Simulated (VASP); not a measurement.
# Ni (P6_3/mmc) in VASP: a series of runs

Runs on Ni. Level: r2SCAN. Tasks: single point.

Program: VASP 6.6.1. These are calculated values, not measurements. Logs are shortened: lines on timing, memory, paths and dates and some standing lists are left out, and cuts for length are marked.

**1. The cell of the first run**

Symmetry: P6_3/mmc, No. 194, hexagonal system. The conventional cell has a = 2.458 Å, b = 2.458 Å, c = 8.063 Å, α = 90.00°, β = 90.00°, γ = 120.00°. Within 3.2 Å of Ni (site symmetry -3m) lie 12 Ni at 2.46 to 2.47 Å. Within 3.2 Å of Ni (site symmetry -6m2) lie 12 Ni at 2.46 to 2.47 Å.

This isn't the form of Ni at room conditions, which is fcc.

**2. Single point, r2SCAN, collinear spin, ferromagnetic start (10.55 Å³/atom)**

POSCAR

```
Ni
1.0
    2.4584192556      0.0000000000      0.0000000000
   -1.2292096278      2.1290535285      0.0000000000
    0.0000000000      0.0000000000      8.0625990897
Ni
4
Direct
    0.0000000000      1.0000000000      1.0000000000
    0.0000000000      0.0000000000      0.5000000000
    0.3333333333      0.6666666667      0.2500000000
    0.6666666667      0.3333333333      0.7500000000
```

INCAR.step1

```
SYSTEM = Ni
PREC     = Accurate       ! precision mode
ENCUT    = 660            ! plane-wave cutoff, eV
ISMEAR   = -1             ! smearing method
SIGMA    = 0.05           ! smearing width, eV
LREAL    = .False.        ! projectors in reciprocal space
LASPH    = .True.         ! aspherical terms in the spheres
NELM     = 200            ! most SCF steps
ISPIN    = 2              ! spin polarisation
MAGMOM   = 0.804 0.804 0.777 0.777 ! initial moments
LMAXMIX  = 4              ! l up to which the mixer works
NBANDS   = 32             ! bands
GGA      = PE             ! functional
ALGO     = Normal         ! electronic algorithm
EDIFF    = 1E-5           ! SCF threshold, eV
LWAVE    = .True.         ! write WAVECAR
LCHARG   = .False.        ! write CHGCAR
GGA_COMPAT= .False.
```

INCAR.step2

```
SYSTEM = Ni
PREC     = Accurate       ! precision mode
ENCUT    = 660            ! plane-wave cutoff, eV
EDIFF    = 1E-6           ! SCF threshold, eV
ISMEAR   = -1             ! smearing method
SIGMA    = 0.05           ! smearing width, eV
LREAL    = .False.        ! projectors in reciprocal space
LASPH    = .True.         ! aspherical terms in the spheres
NELM     = 200            ! most SCF steps
ALGO     = Normal         ! electronic algorithm
ISIF     = 2              ! what is computed and relaxed
LWAVE    = .False.        ! write WAVECAR
LCHARG   = .False.        ! write CHGCAR
ISPIN    = 2              ! spin polarisation
MAGMOM   = 0.804 0.804 0.777 0.777 ! initial moments
LORBIT   = 11             ! projections on sites
LMAXMIX  = 4              ! l up to which the mixer works
METAGGA  = R2SCAN         ! meta-GGA
LMIXTAU  = .True.       
NBANDS   = 32             ! bands
ISTART   = 1            
GGA_COMPAT= .False.
```

KPOINTS

```
Automatic mesh
0
Gamma
  16 16 5
  0 0 0
```

Potentials or basis: VASP PAW PBE potentials, release 64 (Ni).

The run is started by

```console
> cat potpaw_PBE.64/Ni/POTCAR > POTCAR
> cp INCAR.step1 INCAR
> mpirun -np 1 vasp_std > vasp.out
> cp INCAR.step2 INCAR
> mpirun -np 1 vasp_std > vasp.out
```

OUTCAR:

```text
SYSTEM = Ni
   PREC = Accurate
   ENCUT = 660
   EDIFF = 1E-6
   ISMEAR = -1
   LREAL = .False.
   LASPH = .True.
   NELM = 200
   ISIF = 2
   ISPIN = 2
   LORBIT = 11
   METAGGA = R2SCAN
   ISTART = 1

 ion  position               nearest neighbor table
   1  0.000  0.000  0.000-   3 2.47   4 2.47   3 2.47   4 2.47   4 2.47   3 2.47
   2  0.000  0.000  0.500-   3 2.47   4 2.47   3 2.47   4 2.47   4 2.47   3 2.47
   3  0.333  0.667  0.250-   1 2.47   2 2.47   1 2.47   2 2.47   1 2.47   2 2.47
   4  0.667  0.333  0.750-   1 2.47   2 2.47   1 2.47   2 2.47   1 2.47   2 2.47

  LATTYP: Found a hexagonal cell.
 ALAT       =     2.4584192556
 C/A-ratio  =     3.2795866984

  Lattice vectors:

 A1 = (   2.4584192556,   0.0000000000,   0.0000000000)
 A2 = (  -1.2292096278,   2.1290535285,   0.0000000000)
 A3 = (   0.0000000000,   0.0000000000,   8.0625990897)

Analysis of symmetry for initial positions (statically):
=====================================================================
 Subroutine PRICEL returns:
 Original cell was already a primitive cell.

 Routine SETGRP: Setting up the symmetry group for a
 hexagonal supercell.

 Subroutine GETGRP returns: Found 24 space group operations
 (whereof 12 operations were pure point group operations)
 out of a pool of 24 trial point group operations.

The static configuration has the point symmetry D_3d.
 The point group associated with its full space group is D_6h.

Analysis of symmetry for dynamics (positions and initial velocities):
=====================================================================
 Subroutine PRICEL returns:
 Original cell was already a primitive cell.

 Routine SETGRP: Setting up the symmetry group for a
 hexagonal supercell.

 Subroutine GETGRP returns: Found 24 space group operations
 (whereof 12 operations were pure point group operations)
 out of a pool of 24 trial point group operations.

The dynamic configuration has the point symmetry D_3d.
 The point group associated with its full space group is D_6h.

Analysis of structural, dynamic, and magnetic symmetry:
=====================================================================
 Subroutine PRICEL returns:
 Original cell was already a primitive cell.

 Routine SETGRP: Setting up the symmetry group for a
 hexagonal supercell.

 Subroutine GETGRP returns: Found 24 space group operations
 (whereof 12 operations were pure point group operations)
 out of a pool of 24 trial point group operations.

The overall configuration has the point symmetry D_3d.
 The point group associated with its full space group is D_6h.

 Subroutine INISYM returns: Found 24 space group operations
 (whereof 12 operations are pure point group operations),
[... 130 lines left out ...]
   LRPA    =     F    only Hartree local field effects (RPA)
 spin polarized calculation
  energy-cutoff  :      660.00
  volume of cell :       42.20
 maximum number of plane-waves:      1639
 NGX is ok and might be reduce to    24
   NGX = 11   NGY = 11   NGZ = 33

 number of electron      40.0000001 magnetization       2.9207741

 Free energy of the ion-electron system (eV)
  ---------------------------------------------------
  ext. energy  EPLUGINS =         0.00000000
  ---------------------------------------------------
  free energy    TOTEN  =       -47.73424828 eV

  energy without entropy =      -47.68966938  energy(sigma->0) =      -47.71195883

 E-fermi :   9.7481     XC(G=0): -14.5976

 val. band max:        9.7436593296   @ k =   0.1875   0.0000   0.4000
 cond. band min:       9.7490164300   @ k =   0.1875   0.1250   0.2000
 fundamental gap:      0.0053571004
 Fermi energy:         9.7481281571

 spin component 1

 k-point     1 :       0.0000    0.0000    0.0000
  band No.  band energies     occupation
      1       0.1278      1.00000
      2       2.4580      1.00000
      3       2.4640      1.00000
      4       4.3327      1.00000
      5       6.3983      1.00000
      6       6.5764      1.00000
[... 829 lines left out ...]
     31      23.7041      0.00000
     32      27.4388      0.00000

 [... further k-points ...]

 spin component 2

 k-point     1 :       0.0000    0.0000    0.0000
  band No.  band energies     occupation
      1      -0.1215      1.00000
      2       2.2532      1.00000
      3       2.3094      1.00000
      4       4.9262      1.00000
      5       7.3527      1.00000
      6       7.6170      1.00000
[... 829 lines left out ...]
     31      23.9302      0.00000
     32      27.5645      0.00000

 [... further k-points ...]

------------------------ aborting loop because EDIFF is reached ----------------------------------------

  FORCE on cell =-STRESS in cart. coord.  units (eV):
  Direction    XX          YY          ZZ          XY          YZ          ZX
  --------------------------------------------------------------------------------------
  -------------------------------------------------------------------------------------
  Total        0.0468878      0.0468878      0.0557940      0.0000000     -0.0000000      0.0000000
  in kB        1.7801342      1.7801342      2.1182647      0.0000000     -0.0000000      0.0000000
  external PRESSURE =       1.8928444 kB  Pullay stress =       0.0000000 kB

 VOLUME and BASIS-vectors are now :
 -----------------------------------------------------------------------------
  energy-cutoff  :      660.00
  volume of cell :       42.20
      direct lattice vectors                 reciprocal lattice vectors
     2.458419256  0.000000000  0.000000000     0.406765444  0.234846139  0.000000000
    -1.229209628  2.129053529  0.000000000     0.000000000  0.469692277  0.000000000
     0.000000000  0.000000000  8.062599090     0.000000000  0.000000000  0.124029483

 POSITION                                       TOTAL-FORCE (eV/Angst)
 -----------------------------------------------------------------------------------
      0.00000      0.00000      0.00000         0.000000      0.000000      0.000000
      0.00000      0.00000      4.03130         0.000000      0.000000      0.000000
     -0.00000      1.41937      2.01565         0.000000      0.000000     -0.000000
      1.22921      0.70968      6.04695        -0.000000     -0.000000      0.000000
 -----------------------------------------------------------------------------------
    total drift:                               -0.000000      0.000000      0.000000

  FREE ENERGIE OF THE ION-ELECTRON SYSTEM (eV)
  ---------------------------------------------------
  free  energy   TOTEN  =       -47.7342482797 eV

  energy  without entropy=      -47.6896693762  energy(sigma->0) =      -47.71195883

 total charge

# of ion       s       p       d       tot
------------------------------------------
    1        0.527   0.546   8.324   9.397
    2        0.527   0.546   8.324   9.397
    3        0.527   0.547   8.332   9.406
    4        0.527   0.547   8.332   9.406
--------------------------------------------------
tot          2.109   2.186  33.312  37.607

 magnetization (x)

# of ion       s       p       d       tot
------------------------------------------
    1       -0.008  -0.043   0.812   0.761
    2       -0.008  -0.043   0.812   0.761
    3       -0.010  -0.043   0.790   0.737
    4       -0.010  -0.043   0.790   0.737
--------------------------------------------------
tot         -0.034  -0.171   3.203   2.998
```

OUTCAR.step1:

```text
SYSTEM = Ni
   PREC = Accurate
   ENCUT = 660
   ISMEAR = -1
   LREAL = .False.
   LASPH = .True.
   NELM = 200
[... 1932 lines left out ...]
      0.00000      0.00000      4.03130         0.000000      0.000000     -0.000000
     -0.00000      1.41937      2.01565        -0.000000      0.000000      0.000000
      1.22921      0.70968      6.04695         0.000000      0.000000      0.000000
 -----------------------------------------------------------------------------------
    total drift:                               -0.000000      0.000000      0.000000

  FREE ENERGIE OF THE ION-ELECTRON SYSTEM (eV)
  ---------------------------------------------------
  free  energy   TOTEN  =       -21.8322847529 eV

  energy  without entropy=      -21.7737241747  energy(sigma->0) =      -21.80300446
```

OSZICAR.step1:

```text
N       E                     dE             d eps       ncg     rms          rms(c)
DAV:   1     0.281180254786E+03    0.28118E+03   -0.20233E+04 11968   0.213E+03
DAV:   2    -0.550642088576E+01   -0.28669E+03   -0.27002E+03 11552   0.357E+02
DAV:   3    -0.255722807617E+02   -0.20066E+02   -0.19131E+02 12680   0.119E+02
DAV:   4    -0.259321392180E+02   -0.35986E+00   -0.35938E+00 13480   0.163E+01
DAV:   5    -0.259440088433E+02   -0.11870E-01   -0.11869E-01 14712   0.233E+00    0.205E+01
DAV:   6    -0.230232132084E+02    0.29208E+01   -0.22855E+01 13168   0.752E+01    0.117E+01
DAV:   7    -0.219016322583E+02    0.11216E+01   -0.44270E+00 13144   0.318E+01    0.431E+00
DAV:   8    -0.225536865049E+02   -0.65205E+00   -0.33678E+00 14472   0.346E+01    0.125E+01
DAV:   9    -0.218388817262E+02    0.71480E+00   -0.19169E+00 14248   0.299E+01    0.180E+00
DAV:  10    -0.218333068993E+02    0.55748E-02   -0.58954E-02 15936   0.282E+00    0.494E-01
DAV:  11    -0.218328188247E+02    0.48807E-03   -0.64024E-03 13464   0.809E-01    0.276E-01
DAV:  12    -0.218323824494E+02    0.43638E-03   -0.23603E-04 16968   0.179E-01    0.120E-01
DAV:  13    -0.218322756413E+02    0.10681E-03   -0.52574E-05 11592   0.875E-02    0.379E-02
DAV:  14    -0.218322847529E+02   -0.91117E-05   -0.22503E-05  9752   0.527E-02
   1 F= -.21832285E+02 E0= -.21803004E+02  d E =-.585606E-01  mag=     2.3923
```

Wall time 16 min (1 thread of Intel Xeon 6975P-C (Granite Rapids), shared host); peak memory 0.4 GiB.

Results:

```
Free energy                                           : -47.7342 eV
Pressure                                              : 0.2 GPa
Net moment                                            : 2.92 μB per cell
Site moments                                          : Ni +0.76, +0.74 (each value once) μB
Valence electrons inside the program's atomic spheres : Ni 9.40, 9.41 (each value once)
```

Levels at points of the mesh, in eV from the Fermi level:
Spin up:
| k point | band 20 | band 21 | band 22 | band 23 | band 24 | band 25 |
| --- | --- | --- | --- | --- | --- | --- |
| (0.00, 0.00, 0.00) | -1.47 | -1.47 | -1.09 | -1.09 | -0.49 | 5.84 |
| (0.50, 0.00, 0.00) | -0.92 | 0.05 | 1.27 | 2.23 | 2.86 | 6.75 |
Spin down:
```csv
k point,band 14,band 15,band 16,band 17,band 18,band 19,band 20,band 21,band 22,band 23
"(0.00, 0.00, 0.00)",-1.47,-1.47,-1.05,-1.05,-0.72,-0.70,-0.70,-0.20,-0.20,0.19
"(0.50, 0.00, 0.00)",-0.14,0.05,0.16,0.22,0.31,0.42,0.54,0.61,1.09,2.64
```

Caveat: the PAW data sets were made with another functional, which shifts forces and pressure a little.

**3. Single point, r2SCAN (9.18 Å³/atom)**

This run uses another cell than the first one, of 9.18 Å³/atom.

POSCAR

```
Ni
1.0
    2.3467484823      0.0000000000      0.0000000000
   -1.1733742412      2.0323438020      0.0000000000
    0.0000000000      0.0000000000      7.6972135221
Ni
4
Direct
    1.0000000000      0.0000000000      0.0000000000
    1.0000000000      0.0000000000      0.5000000000
    0.3333333333      0.6666666667      0.2500000000
    0.6666666667      0.3333333333      0.7500000000
```

INCAR.step1

```
SYSTEM = Ni
PREC = Accurate ; ENCUT = 520
ISMEAR = -1 ; SIGMA = 0.1
LREAL = .FALSE. ; LASPH = .TRUE.
NELM = 100 ; NBANDS = 28
GGA = PE ; ALGO = Normal
EDIFF = 1E-4 ; LWAVE = .TRUE.
LCHARG = .FALSE.
```

INCAR.step2

```
SYSTEM = Ni
PREC = Accurate ; ENCUT = 520
EDIFF = 1E-6 ; ISMEAR = -1
SIGMA = 0.1 ; LREAL = .FALSE.
LASPH = .TRUE. ; NELM = 100
ALGO = Normal ; ISIF = 2
LWAVE = .FALSE. ; LCHARG = .FALSE.
METAGGA = R2SCAN ; LMIXTAU = .TRUE.
NBANDS = 28 ; ISTART = 1
```

KPOINTS

```
regular mesh
0
G
  17 17 5
  0 0 0
```

Potentials or basis: VASP PAW PBE potentials, release 64 (Ni).

The run is started by

```console
> cat potpaw_PBE.64/Ni/POTCAR > POTCAR
> cp INCAR.step1 INCAR
> mpirun -np 1 vasp_std > vasp.out
> cp INCAR.step2 INCAR
> mpirun -np 1 vasp_std > vasp.out
```

Wall time 5.5 min (1 thread of Intel Xeon Platinum 8488C (Sapphire Rapids), shared host); peak memory 0.21 GiB.

Results (log left out):

```yaml
Free_energy: -46.8814 eV
Pressure: 39.9 GPa
Band_gap_on_the_k_mesh: zero (bands 20 and 21 overlap by 0.79 eV)
```

Stress tensor (GPa, compression positive):
```
40.00  0.00  0.00
 0.00 40.00  0.00
 0.00  0.00 39.84
```

Levels at points of the mesh, in eV from the Fermi level:
| k point | band 18 | band 19 | band 20 | band 21 | band 22 | band 23 |
| --- | --- | --- | --- | --- | --- | --- |
| (0.00, 0.00, 0.00) | -0.91 | -0.91 | -0.59 | -0.59 | -0.56 | -0.12 |

Caveat: the cell stands under pressure; the PAW data sets were made with another functional, which shifts forces and pressure a little; the run has no spin polarisation.

**4. Single point, r2SCAN**

This run uses another cell than the first one, of 10.43 Å³/atom.

POSCAR

```
Ni
1.0
    2.4489071636      0.0000000000      0.0000000000
   -1.2244535818      2.1208158152      0.0000000000
    0.0000000000      0.0000000000      8.0322887075
Ni
4
Direct
    1.0000000000      0.0000000000      0.0000000000
    1.0000000000      0.0000000000      0.5000000000
    0.3333333333      0.6666666667      0.2500000000
    0.6666666667      0.3333333333      0.7500000000
```

INCAR.step1

```
PREC = Accurate
ENCUT = 520
ISMEAR = -1
SIGMA = 0.1
LREAL = F
LASPH = T
NELM = 100
NBANDS = 28
GGA = PE
ALGO = Normal
EDIFF = 1E-4
LWAVE = T
LCHARG = F
```

INCAR.step2

```
PREC = Accurate
ENCUT = 520
EDIFF = 1E-7
ISMEAR = -1
SIGMA = 0.1
LREAL = F
LASPH = T
NELM = 100
ALGO = Normal
ISIF = 2
LWAVE = F
LCHARG = F
METAGGA = R2SCAN
LMIXTAU = T
NBANDS = 28
ISTART = 1
```

KPOINTS

```
regular mesh
0
Gamma
  19 19 5
```

The run is started by

```console
> cat potpaw_PBE.64/Ni/POTCAR > POTCAR
> cp INCAR.step1 INCAR
> mpirun -np 1 vasp_std > vasp.out
> cp INCAR.step2 INCAR
> mpirun -np 1 vasp_std > vasp.out
```

Run time: 7.1 min. Hardware: 1 thread of Intel Xeon Platinum 8488C (Sapphire Rapids), shared host; peak memory 0.23 GiB.

The run converged. Its results:

| Quantity | Value |
| --- | --- |
| Free energy | -47.4429 eV |
| Pressure | 0.6 GPa |
| Band gap on the k mesh | zero (bands 20 and 21 overlap by 0.66 eV) |

Levels at points of the mesh, in eV from the Fermi level:
| k point | band 16 | band 17 | band 18 | band 19 | band 20 | band 21 | band 22 | band 23 | band 24 | band 25 |
| --- | --- | --- | --- | --- | --- | --- | --- | --- | --- | --- |
| (0.00, 0.00, 0.00) | -1.10 | -1.10 | -0.76 | -0.76 | -0.51 | -0.51 | -0.30 | -0.11 | -0.11 | 6.59 |

Caveat: the PAW data sets were made with another functional, which shifts forces and pressure a little; the run has no spin polarisation. Spin polarisation is off, so any magnetic state and its effect on volume and gap are missing.

**5. Overview**

| spin | cell | k mesh | cutoff (eV) | smearing | gap on the mesh (eV) | pressure (GPa) |
| --- | --- | --- | --- | --- | --- | --- |
| collinear, ferromagnetic start | a = 2.458, b = 2.458, c = 8.063 Å, angles 90.0, 90.0, 120.0°, 4 atoms | 16 × 16 × 5 | 660 | fermi-dirac 0.05 eV | none | 0.2 |
| off | a = 2.347, b = 2.347, c = 7.697 Å, angles 90.0, 90.0, 120.0°, 4 atoms | 17 × 17 × 5 | 520 | fermi-dirac 0.1 eV | none | 39.9 |
| off | a = 2.449, b = 2.449, c = 8.032 Å, angles 90.0, 90.0, 120.0°, 4 atoms | 19 × 19 × 5 | 520 | fermi-dirac 0.1 eV | none | 0.6 |

Alike in all rows: task single point; level r2SCAN; potentials or basis VASP PAW PBE potentials, release 64 (Ni).

Caveats: the PAW data sets were made with another functional, which shifts forces and pressure a little; the cell stands under pressure (at least some runs).

Absolute energies hang on the potentials; compare differences alone.
